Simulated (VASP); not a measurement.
CoS:

```
CELL_PARAMETERS angstrom
3.10980 0.00000 0.00000
0.00000 3.10980 0.00000
0.00000 0.00000 3.10980
ATOMIC_POSITIONS crystal
Co 0.00000 0.00000 0.00000
S 0.50000 0.50000 0.50000
```

Base run:

```yaml
Program: VASP 6.6.1
Functional: LDA
Potentials_or_basis: VASP PAW LDA potentials, release 64 (Co, S)
Cutoff: 600 eV
k_mesh: 6 × 6 × 6
Occupations: gaussian, width 0.05 eV
Spin: collinear spin, ferromagnetic start
Starting_moments: "[3.0, 0.0] μB"
Hubbard_terms: Co d U = 5.0 eV, J = 0.5 eV
```

Its results: pressure -9.0 GPa.

Problem. The run is repeated on the same cell with these changes: spin from collinear spin, ferromagnetic start to no spin polarisation; further incar settings from ALGO = Normal; EDIFF = 1e-06; NBANDS = 18 to ALGO = Normal; EDIFF = 1e-06; NBANDS = 14. What comes out?

Solution. Pressure -31.0 GPa.

Caveats: the cell stands under tension; a cell with one magnetic atom can't hold antiferromagnetic order, which such compounds often take (at least some runs); an odd number of electrons without spin polarisation forces a metal (at least some runs); a magnetic or distorted state may lie lower (at least some runs); U without spin polarisation on a metal has little footing (at least some runs).

Of two timed runs behind this (LDA+U single point; inputs of 2 atoms), the shorter needed 21 s of wall time and the longer 30 s, on one MPI rank of Intel Xeon (Emerald Rapids). Launch command: `mpirun -np 1 vasp_std > vasp.out`. The hosts were shared with other jobs, which can slow a run.
